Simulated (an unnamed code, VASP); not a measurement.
One calculation of BaTiO3, two programs

```
CELL_PARAMETERS angstrom
2.86037 1.65144 2.34605
-2.86037 1.65144 2.34605
0.00000 -6.60575 4.69211
ATOMIC_POSITIONS crystal
Ba 0.00291 0.00297 0.00108
Ba 0.00291 0.00297 0.50108
Ti 0.51115 0.51076 0.25826
Ti 0.51115 0.51076 0.75826
O 0.50090 0.50374 0.51440
O 0.50090 0.50374 0.01440
O 0.50338 0.95707 0.23198
O 0.50338 0.95707 0.73198
O 0.96188 0.50605 0.23190
O 0.96188 0.50605 0.73190
```

Change from the starting cell: mode 26 (455.9 1/cm) frozen in, largest displacement +0.200 Å.

Alike in both runs: task single point; functional PBE; k mesh 6 × 6 × 4; occupations gaussian, width 0.05 eV; no spin polarisation; Hubbard terms Ti d U = 4.0 eV.

```csv
,VASP,unnamed code
version,VASP 6.6.1,unnamed code
potentials or method,"VASP PAW PBE potentials, release 64 (Ba_sv, Ti_sv, O)","scalar-relativistic, plane waves, PAW"
plane-wave cutoff (eV),520,420
valence electrons in the cell,80,80
```

|  | VASP | unnamed code | unnamed code less VASP |
| --- | --- | --- | --- |
| gap on the k mesh at the Fermi level (eV) | 2.63 | 2.66 | +0.021 |
| least direct gap on the mesh (eV) | 2.88 | 2.82 | -0.059 |
| pressure (GPa) | 7.1 | 3.4 | -3.65 |
| traceless stress, the component that is largest in VASP (GPa) | -3.89 | -3.97 | -0.085 |
| rms of the force components (eV/Å) | 1.177 | 1.012 | -0.1646 |

The programs project onto different local orbitals, so the same U acts differently, and such runs can settle in different states. Atom by atom the forces differ by 0.320 eV/Å (rms over components).

Spin-orbit coupling is off throughout.

Run times:

- unnamed code: 46 s of wall time on 2 threads of an Arm Neoverse V1, started by `dft run input.yaml --threads 2 --pin off --max-ram 5120MiB --backend cpu --events-out ev --progress --plain --runs-dir out`.

Each run was timed once on a shared host, so it is rough. A run may also have computed things that aren't shown. The unnamed code was a development build. These times show the scale of the cost.
